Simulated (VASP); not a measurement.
# BN (P6_3/mmc) in VASP: further runs

The runs below take BN through elastic constants, with LDA.

Program: VASP 6.6.1. These are calculated values, not measurements. Logs are shortened: lines on timing, memory, paths and dates and some standing lists are left out, and cuts for length are marked.

### 1 The cell of the first run

Symmetry: P6_3/mmc, No. 194, hexagonal system. The conventional cell has a = 2.489 Å, b = 2.489 Å, c = 6.494 Å, α = 90.00°, β = 90.00°, γ = 120.00°. B (site symmetry -6m2) has 3 N at 1.44 Å within 1.9 Å. N (site symmetry -6m2) has 3 B at 1.44 Å within 1.9 Å.

### 2 Elastic constants, LDA

File INCAR:

```
SYSTEM = BN
PREC = Accurate
ENCUT = 600
EDIFF = 1E-8
ISMEAR = 0
SIGMA = 0.01
LREAL = .False.
LASPH = .True.
NELM = 80
ALGO = Normal
ISIF = 3
LWAVE = .False.
LCHARG = .False.
IBRION = 6
NFREE = 2
POTIM = 0.015
NSW = 1
```

File KPOINTS:

```
Automatic mesh
0
Gamma
  10 10 4
  0 0 0
```

File POSCAR:

```
BN
1.0
    2.4889415688      0.0000000000      0.0000000000
   -1.2444707844      2.1554866271      0.0000000000
    0.0000000000      0.0000000000      6.4944878198
B N
2 2
Direct
    0.3333333333      0.6666666667      0.2500000000
    0.6666666667      0.3333333333      0.7500000000
    0.3333333333      0.6666666667      0.7500000000
    0.6666666667      0.3333333333      0.2500000000
```

Potentials or basis: VASP PAW LDA potentials, release 64 (B, N).

Started as:

```bash
$ cat potpaw_LDA.64/B/POTCAR potpaw_LDA.64/N/POTCAR > POTCAR
$ mpirun -np 1 vasp_std > vasp.out
```

OUTCAR:

```text
SYSTEM = BN
   PREC = Accurate
   ENCUT = 600
   EDIFF = 1E-8
   ISMEAR = 0
   LREAL = .False.
   LASPH = .True.
   NELM = 80
   ISIF = 3
   IBRION = 6
   NFREE = 2
   POTIM = 0.015
   NSW = 1

 ion  position               nearest neighbor table
   1  0.333  0.667  0.250-   4 1.44   4 1.44   4 1.44
   2  0.667  0.333  0.750-   3 1.44   3 1.44   3 1.44
   3  0.333  0.667  0.750-   2 1.44   2 1.44   2 1.44
   4  0.667  0.333  0.250-   1 1.44   1 1.44   1 1.44

  LATTYP: Found a hexagonal cell.
 ALAT       =     2.4889415688
 C/A-ratio  =     2.6093371983

  Lattice vectors:

 A1 = (   2.4889415688,   0.0000000000,   0.0000000000)
 A2 = (  -1.2444707844,   2.1554866271,   0.0000000000)
 A3 = (   0.0000000000,   0.0000000000,   6.4944878198)

Analysis of symmetry for initial positions (statically):
=====================================================================
 Subroutine PRICEL returns:
 Original cell was already a primitive cell.

 Routine SETGRP: Setting up the symmetry group for a
 hexagonal supercell.

 Subroutine GETGRP returns: Found 24 space group operations
 (whereof 12 operations were pure point group operations)
 out of a pool of 24 trial point group operations.

The static configuration has the point symmetry D_3d.
 The point group associated with its full space group is D_6h.

Analysis of symmetry for dynamics (positions and initial velocities):
=====================================================================
 Subroutine PRICEL returns:
 Original cell was already a primitive cell.

 Routine SETGRP: Setting up the symmetry group for a
 hexagonal supercell.

 Subroutine GETGRP returns: Found 24 space group operations
 (whereof 12 operations were pure point group operations)
 out of a pool of 24 trial point group operations.

The dynamic configuration has the point symmetry D_3d.
 The point group associated with its full space group is D_6h.

 Subroutine INISYM returns: Found 24 space group operations
 (whereof 12 operations are pure point group operations),
 and found     1 'primitive' translations

----------------------------------------------------------------------------------------

                                     Primitive cell

  volume of cell :      34.8421

  direct lattice vectors                    reciprocal lattice vectors
     2.488941569  0.000000000  0.000000000     0.401777210  0.231966180  0.000000000
    -1.244470784  2.155486627  0.000000000     0.000000000  0.463932361  0.000000000
     0.000000000  0.000000000  6.494487820     0.000000000  0.000000000  0.153976730

  length of vectors
     2.488941569  2.488941569  6.494487820     0.463932361  0.463932361  0.153976730

  position of ions in fractional coordinates (direct lattice)
     0.333333333  0.666666667  0.250000000
     0.666666667  0.333333333  0.750000000
     0.333333333  0.666666667  0.750000000
     0.666666667  0.333333333  0.250000000

  ion indices of the primitive-cell ions
   primitive index   ion index
                 1           1
                 2           2
                 3           3
                 4           4

----------------------------------------------------------------------------------------

 KPOINTS: Automatic mesh

Automatic generation of k-mesh.
 Grid dimensions read from file:
 generate k-points for:   10   10    4
[... 122 lines left out ...]
  Total        0.1231016      0.1231016     -0.0546446      0.0000000     -0.0000000      0.0000000
  in kB        5.6606886      5.6606886     -2.5127729      0.0000000     -0.0000000      0.0000000
  external PRESSURE =       2.9362014 kB  Pullay stress =       0.0000000 kB
[... 95 lines left out ...]
  FREE ENERGIE OF THE ION-ELECTRON SYSTEM (eV)
  ---------------------------------------------------
  free  energy   TOTEN  =       -38.5591640336 eV

  energy  without entropy=      -38.5591640336  energy(sigma->0) =      -38.55916403

[... ionic steps 4 to 18 ...]

--------------------------------------- Ionic step       19  -------------------------------------------

 number of electron      16.0000001 magnetization

------------------------ aborting loop because EDIFF is reached ----------------------------------------
[... 71 lines left out ...]
--------------------------------------- Ionic step       21  -------------------------------------------

 number of electron      16.0000001 magnetization

 Free energy of the ion-electron system (eV)
  ---------------------------------------------------
  ext. energy  EPLUGINS =         0.00000000
  ---------------------------------------------------
  free energy    TOTEN  =       -38.58367999 eV

  energy without entropy =      -38.58367999  energy(sigma->0) =      -38.58367999

 E-fermi :   2.5448     XC(G=0): -10.6978

 val. band max:        2.4700736842   @ k =   0.3000   0.3000   0.0000
 cond. band min:       6.4814500612   @ k =   0.5000   0.0000   0.0000
 fundamental gap:      4.0113763769
 Fermi energy:         2.5448136678

 k-point     1 :       0.0000    0.0000    0.0000
  band No.  band energies     occupation
      1     -15.3111      2.00000
      2     -14.9418      2.00000
      3      -4.1122      2.00000
      4      -1.6667      2.00000
      5       1.0909      2.00000
      6       1.0909      2.00000
      7       1.1365      2.00000
      8       1.1365      2.00000
      9       7.5007      0.00000
     10      12.7866      0.00000
     11      13.9813      0.00000
     12      13.9814      0.00000
[... 331 lines left out ...]
 k-point    24 :       0.4000    0.1000    0.2500
  band No.  band energies     occupation
      1     -12.0511      2.00000
      2     -11.9594      2.00000
      3      -6.1967      2.00000
      4      -6.1324      2.00000
      5      -2.2584      2.00000
      6      -2.1973      2.00000
      7       0.8956      2.00000
      8       1.8356      2.00000
      9       6.9544      0.00000
     10       7.9413      0.00000
     11      12.8469      0.00000
     12      13.3698      0.00000

 [... further k-points ...]

------------------------ aborting loop because EDIFF is reached ----------------------------------------

  FORCE on cell =-STRESS in cart. coord.  units (eV):
  Direction    XX          YY          ZZ          XY          YZ          ZX
  --------------------------------------------------------------------------------------
  -------------------------------------------------------------------------------------
  Total        0.1220675      0.1220675     -0.0584665      0.0000000      0.0000000      0.0000000
  in kB        5.6131369      5.6131369     -2.6885168      0.0000000      0.0000000      0.0000000
  external PRESSURE =       2.8459190 kB  Pullay stress =       0.0000000 kB
[... 19 lines left out ...]
  FREE ENERGIE OF THE ION-ELECTRON SYSTEM (eV)
  ---------------------------------------------------
  free  energy   TOTEN  =       -38.5836799939 eV

  energy  without entropy=      -38.5836799939  energy(sigma->0) =      -38.58367999

 INTERNAL STRAIN TENSORS FROM STRAINED CELLS
 ============================================

 INTERNAL STRAIN TENSOR FOR ION    1 for displacements in x,y,z  (eV/Angst):
          X           Y           Z          XY          YZ          ZX
  --------------------------------------------------------------------------------
  x     0.00000     0.00000     0.00000   -13.58041    -0.00000     0.00000
  y   -13.62432    13.67367    -0.00000    -0.00018     0.00015    -0.00009
  z     0.00000     0.00000     0.00000    -0.00000     0.00126     0.00000

 INTERNAL STRAIN TENSORS FROM DISPLACED ATOMS
 ============================================

 INTERNAL STRAIN TENSOR FOR ION    1 for displacements in x,y,z  (eV/Angst):
          X           Y           Z          XY          YZ          ZX
  --------------------------------------------------------------------------------
  x     0.00000     0.00000     0.00000   -13.60358     0.00000     0.00000
  y   -13.60358    13.60358     0.00000     0.00000     0.00000     0.00000
  z    -0.00000     0.00000     0.00000     0.00000    -0.00000     0.00000

 INTERNAL STRAIN TENSOR FOR ION    4 for displacements in x,y,z  (eV/Angst):
          X           Y           Z          XY          YZ          ZX
  --------------------------------------------------------------------------------
  x     0.00000     0.00000     0.00000    13.80750     0.00000     0.00000
  y    13.80750   -13.80750     0.00000     0.00000     0.00000     0.00000
  z    -0.00000     0.00000    -0.00000     0.00000     0.00000     0.00000

 Eigenvectors and eigenvalues of the dynamical matrix
 ----------------------------------------------------

   1 f  =   41.467488 THz   260.547909 2PiTHz 1383.206502 cm-1   171.495672 meV
             X         Y         Z           dx          dy          dz
     -0.000000  1.436991  1.623622     0.531174   -0.000001   -0.000000
      1.244471  0.718496  4.870866     0.531174   -0.000001   -0.000000
     -0.000000  1.436991  4.870866    -0.466748    0.000001    0.000000
      1.244471  0.718496  1.623622    -0.466748    0.000001   -0.000000
[... 71 lines left out ...]
  12 f/i=    0.001378 THz     0.008661 2PiTHz    0.045978 cm-1     0.005701 meV
             X         Y         Z           dx          dy          dz
     -0.000000  1.436991  1.623622    -0.000000   -0.000000    0.466785
      1.244471  0.718496  4.870866    -0.000000   -0.000000    0.466785
     -0.000000  1.436991  4.870866    -0.000000   -0.000000    0.531142
      1.244471  0.718496  1.623622    -0.000000   -0.000000    0.531142

--------------------------------------------------------------------------------------------------------

 ELASTIC MODULI CONTR FROM IONIC RELAXATION (kBar)
 Direction    XX          YY          ZZ          XY          YZ          ZX
 --------------------------------------------------------------------------------
 XX        -415.7491    415.7491     -0.0000      0.0000     -0.0000      0.0000
 YY         415.7491   -415.7491      0.0000     -0.0000      0.0000      0.0000
 ZZ          -0.0000      0.0000     -0.0000      0.0000     -0.0000      0.0000
 XY           0.0000     -0.0000      0.0000   -415.7491      0.0000      0.0000
 YZ          -0.0000      0.0000     -0.0000      0.0000     -0.0000      0.0000
 ZX           0.0000      0.0000      0.0000      0.0000      0.0000      0.0000
 --------------------------------------------------------------------------------

 TOTAL ELASTIC MODULI (kBar)
 Direction    XX          YY          ZZ          XY          YZ          ZX
 --------------------------------------------------------------------------------
 XX        9178.5587   2192.0458     16.1869      0.0000     -0.0000      0.0000
 YY        2192.0458   9178.5587     16.1869     -0.0000      0.0000      0.0000
 ZZ          16.1869     16.1869    270.1240      0.0000     -0.0000      0.0000
 XY           0.0000     -0.0000      0.0000   3493.2564      0.0000      0.0000
 YZ           0.0000     -0.0000     -0.0000     -0.0000     48.1116      0.0000
 ZX           0.0000     -0.0000      0.0000      0.0000      0.0000     48.1117
 --------------------------------------------------------------------------------
```

Run time: 15 min. Hardware: 1 thread of Intel Xeon 8259CL, shared host; peak memory 0.26 GiB.

Results:

```
Voigt bulk modulus                                      : 257 GPa
Highest phonon frequency at Γ, LO-TO splitting left out : 1383 cm⁻¹
```

Phonon frequencies in cm⁻¹ (negative: imaginary):
| q point | frequencies |
| --- | --- |
| (0.000, 0.000, 0.000) | 0 0 0 50 50 114 751 811 1383 1383 1383 1383 |

Elastic tensor in Voigt notation (GPa, in the Cartesian axes of the cell as first typed):
```
918 220   2   0   0   0
220 918   2   0   0   0
  2   2  27   0   0   0
  0   0   0   5   0   0
  0   0   0   0   5   0
  0   0   0   0   0 349
```

Clamped-ion elastic tensor (GPa):
```
960 178   2   0   0   0
178 960   2   0   0   0
  2   2  27   0   0   0
  0   0   0   5   0   0
  0   0   0   0   5   0
  0   0   0   0   0 391
```

Pressure term: the pressures along x, y and z are 0.57, 0.57 and −0.25 GPa, from the first "in kB" line of OUTCAR. By the convention of its IBRION = 6 tables, VASP leaves the pressure out of the nine constants of the upper-left block (C11, C12, …, C33). The slopes of stress against strain, which give the moduli and decide stability, include it. So each of those nine had the mean of the pressures along its two axes added, and the others, such as C44, are unchanged. For a stress that isn't hydrostatic this is approximate, and the constants may still be off by about 0.82 GPa. The table in the OUTCAR excerpt is as VASP printed it.

### 3 Elastic constants, LDA

File INCAR:

```
  PREC = Accurate
  ENCUT = 600
  EDIFF = 1E-8
  ISMEAR = 0
  SIGMA = 0.01
  LREAL = False
  LASPH = True
  NELM = 100
  ALGO = Normal
  ISIF = 3
  LWAVE = False
  LCHARG = False
  GGA = CA
  NBANDS = 16
  IBRION = 6
  NFREE = 2
  POTIM = 0.015
  NSW = 1
```

File KPOINTS:

```
regular mesh
0
Gamma
  10 10 4
```

POSCAR is that of step 2.

Potentials or basis: VASP PAW LDA potentials, release 64 (B, N).

Started as:

```bash
$ cat potpaw_LDA.64/B/POTCAR potpaw_LDA.64/N/POTCAR > POTCAR
$ mpirun -np 1 vasp_std > vasp.out
```

Run time: 19 min. Hardware: 1 thread of Intel Xeon 8259CL, shared host; peak memory 0.3 GiB.

Results (log left out):

- Voigt bulk modulus: 257 GPa
- Highest phonon frequency at Γ, LO-TO splitting left out: 1383 cm⁻¹

Phonon frequencies in cm⁻¹ (negative: imaginary):
```csv
q point,frequencies
"(0.000, 0.000, 0.000)",0 0 0 50 50 113 751 811 1383 1383 1383 1383
```

Elastic tensor in Voigt notation (GPa, in the Cartesian axes of the cell as first typed):
```
918 220   2   0   0   0
220 918   2   0   0   0
  2   2  27   0   0   0
  0   0   0   5   0   0
  0   0   0   0   5   0
  0   0   0   0   0 349
```

Clamped-ion elastic tensor (GPa):
```
960 178   2   0   0   0
178 960   2   0   0   0
  2   2  27   0   0   0
  0   0   0   5   0   0
  0   0   0   0   5   0
  0   0   0   0   0 391
```

Pressure term: here the pressures along x, y and z are 0.57, 0.57 and −0.25 GPa, so each of the nine constants of the upper-left block (C11, C12, …, C33) had the mean of the pressures along its two axes added. For a stress that isn't hydrostatic this is approximate, and the constants may still be off by about 0.82 GPa.
